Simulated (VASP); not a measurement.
Set up this calculation in VASP 6.6.1, as the native input.

- Task: molecular dynamics
- Functional: PBE
- Potentials or basis: VASP PAW PBE potentials, release 64 (Si, Ti_sv, N)
- Cutoff: 440 eV
- k mesh: 1 × 1 × 1, shifted
- Occupations: fermi-dirac, width 0.05 eV
- Spin: no spin polarisation
- Dipole correction: no
- Further INCAR settings: PREC = Normal; ALGO = Fast; EDIFF = 1e-05; NBANDS = 88; ISYM = 0; MAXMIX = 40; IBRION = 0; POTIM = 2.0; NSW = 40

The structure of Ti7Si6N7 lies in POSCAR:

```
Ti7Si6N7
1.0
    6.5042800000      0.4199040000     -0.0552040000
    0.4199040000      6.2358210000     -0.0244010000
   -0.0552040000     -0.0244010000      6.4190480000
Si Ti N
6 7 7
Direct
    0.7474024101      0.9874849963      0.9566534067
    0.8425624929      0.6269640453      0.7369628484
    0.4300393132      0.7894317596      0.0914416637
    0.0544690004      0.8475057677      0.1135555312
    0.2472845937      0.1036239870      0.9709335014
    0.9795902004      0.2341069240      0.7422147077
    0.5895490462      0.3684295615      0.8781845861
    0.7348015782      0.9556285491      0.3313909127
    0.5613223976      0.3960984290      0.3849217927
    0.2198807366      0.5091134122      0.9901777915
    0.1273381199      0.6638957826      0.5206778888
    0.4505537841      0.8788752552      0.6336746761
    0.1130146227      0.2069317872      0.3564087192
    0.2539707042      0.4686636020      0.3083419161
    0.9104315567      0.3867628807      0.5215534881
    0.1438820031      0.0362458851      0.6168500420
    0.5489127249      0.7449902330      0.3358413058
    0.7037085391      0.2152622609      0.1470577641
    0.3625698139      0.5437203973      0.7076562757
    0.5572662464      0.1368282776      0.5748754552
```

One way to write it, as run:

INCAR

```
  PREC = Normal
  ENCUT = 440
  EDIFF = 1E-5
  ISMEAR = -1
  SIGMA = 0.05
  LREAL = F
  LASPH = T
  NELM = 120
  ALGO = Fast
  ISIF = 2
  LWAVE = F
  LCHARG = F
  GGA = PE
  NBANDS = 88
  ISYM = 0
  IBRION = 0
  NSW = 40
  POTIM = 2.0
  TEBEG = 300.0
  TEEND = 300.0
  NELMIN = 4
  RANDOM_SEED = 56327 0 0
  MDALGO = 3
  LANGEVIN_GAMMA = 15 15 15
  GGA_COMPAT = F
  MAXMIX = 40
```

KPOINTS

```
Automatic mesh
0
Gamma
  1 1 1
  0.25 0.25 0.25
```

Potentials or basis: VASP PAW PBE potentials, release 64 (Si, Ti_sv, N).

The run is started by

```console
$ cat potpaw_PBE.64/Si/POTCAR potpaw_PBE.64/Ti_sv/POTCAR potpaw_PBE.64/N/POTCAR > POTCAR
$ mpirun -np 1 vasp_std > vasp.out
```

Run time: 25 min on 1 thread of Oxide Virtual Turin-like Processor, with other jobs on the host, peak memory 0.21 GiB.
